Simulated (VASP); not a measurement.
Set up this calculation in VASP 6.6.1, as the native input.

| Property | Result |
| --- | --- |
| Task | single point |
| Functional | PBEsol |
| Dispersion | D3(BJ) |
| Potentials or basis | VASP PAW PBE potentials, release 64 (W_sv, S) |
| Cutoff | 520 eV |
| k mesh | 12 × 12 × 2 |
| Occupations | gaussian, width 0.05 eV |
| Spin | no spin polarisation |
| Dipole correction | no |
| Further INCAR settings | ALGO = Normal; EDIFF = 1e-06; NBANDS = 20 |

The structure of WS2 lies in POSCAR:

```
WS2
1.0
    3.1758675515      0.0000000000      0.0000000000
   -1.5879337758      2.7503819787      0.0000000000
    0.0000000000      0.0000000000     17.2191130284
W S
1 2
Direct
    0.3333333333      0.6666666667      0.0000000000
    0.6423365588      0.3333333333      0.9071447969
    0.6909967745      0.3333333333      0.0928552031
```

This cell differs from its parent crystal: atoms displaced along a vibrational mode, the cell strained.

These files were run (other wordings do the same):

INCAR

```
SYSTEM = WS2
ALGO = Normal
EDIFF = 1E-6
ENCUT = 520
GGA = PS
ISIF = 2
ISMEAR = 0
IVDW = 12
LASPH = .True.
LCHARG = .True.
LELF = .True.
LREAL = .False.
LVHAR = .True.
LWAVE = .False.
NBANDS = 20
NELM = 80
PREC = Accurate
SIGMA = 0.05
```

KPOINTS

```
k-points
0
Gamma
  12 12 2
  0 0 0
```

Potentials or basis: VASP PAW PBE potentials, release 64 (W_sv, S).

The run is started by

```console
$ cat potpaw_PBE.64/W_sv/POTCAR potpaw_PBE.64/S/POTCAR > POTCAR
$ mpirun -np 1 vasp_std > vasp.out
```

It gave:

* Largest force: 1.052 eV/Å
* Band gap on the k mesh: 1.87 eV (least direct gap 1.90 eV)
* Dispersion energy per atom: -0.244 eV

Caveat: the cell differs from its parent crystal (atoms displaced along a vibrational mode, the cell strained); there is no dipole correction, which matters where the two faces differ; the PAW data sets were made with another functional, which shifts forces and pressure a little; spin-orbit coupling is left out, which moves the levels of the heavy elements.

Wall time 2.2 min on 1 thread of Intel(R) Xeon(R) 6975P-C (Granite Rapids) (shared host), peak memory 0.41 GiB.
